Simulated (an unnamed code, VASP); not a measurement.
Two plane-wave programs on Ti

File POSCAR:

```
Ti
1.0
    2.9654869832      0.0000000000      0.0000000000
   -1.4827434916      2.5681870621      0.0000000000
    0.0000000000      0.0000000000      9.5642808275
Ti
4
Direct
    0.0000000000      0.0000000000      0.0000000000
    0.0000000000      0.0000000000      0.5000000000
    0.3333333333      0.6666666667      0.7500000000
    0.6666666667      0.3333333333      0.2500000000
```

Contents of INCAR.step1:

```
SYSTEM = Ti
PREC = Accurate
ENCUT = 550
ISMEAR = 0
SIGMA = 0.1
LREAL = .False.
LASPH = .True.
NELM = 120
NBANDS = 32
GGA = PE
ALGO = Normal
EDIFF = 1E-5
LWAVE = .True.
LCHARG = .False.
GGA_COMPAT = .False.
```

Contents of INCAR.step2:

```
SYSTEM = Ti
PREC = Accurate
ENCUT = 550
EDIFF = 1E-6
ISMEAR = 0
SIGMA = 0.1
LREAL = .False.
LASPH = .True.
NELM = 120
ALGO = Normal
ISIF = 2
LWAVE = .False.
LCHARG = .False.
METAGGA = R2SCAN
LMIXTAU = .True.
NBANDS = 32
ISTART = 1
GGA_COMPAT = .False.
```

The input KPOINTS:

```
regular mesh
0
Gamma
  9 9 2
  0 0 0
```

Input for the unnamed code:

```yaml
crystal:
  lattice:
    - [2.9654869832, 0.0, 0.0]
    - [-1.4827434916, 2.5681870621, 0.0]
    - [0.0, 0.0, 9.5642808275]
  atoms:
    - { symbol: Ti, position: [0.0, 0.0, 0.0] }
    - { symbol: Ti, position: [0.0, 0.0, 0.5] }
    - { symbol: Ti, position: [0.3333333333, 0.6666666667, 0.75] }
    - { symbol: Ti, position: [0.6666666667, 0.3333333333, 0.25] }
basis:
  ecutwfc: 500
kpoints:
  mp_grid: { grid: [9, 9, 2] }
hamiltonian:
  xc: r2scan
scf:
  occupations: { method: gaussian, width: 0.1 }
  lower_state_search: "off"
output:
  forces: true
  stress: true
  eigenvalues: true
```

Alike in both runs: task single point; functional r2SCAN; k mesh 9 × 9 × 2; occupations gaussian, width 0.1 eV; no spin polarisation.

|  | VASP | unnamed code |
| --- | --- | --- |
| version | VASP 6.6.1 | unnamed code |
| potentials or method | VASP PAW PBE potentials, release 64 (Ti_sv) | scalar-relativistic, plane waves, PAW |
| plane-wave cutoff (eV) | 550 | 500 |
| valence electrons in the cell | 48 | 48 |

The unnamed code gave:

| Quantity | Value |
| --- | --- |
| gap on the k mesh at the Fermi level (eV) | none |
| pressure (GPa) | -4.8 |
| traceless stress, the component that is largest in VASP (GPa) | -0.45 |

Task: Which values does VASP return?

Result: gap on the k mesh at the Fermi level (eV): none; pressure (GPa): -4.5; traceless stress, the component that is largest in VASP (GPa): -0.43.

VASP's potentials were made for PBE, not for r2SCAN. A gap of «none» marks a metal or a gap that the smearing closes.
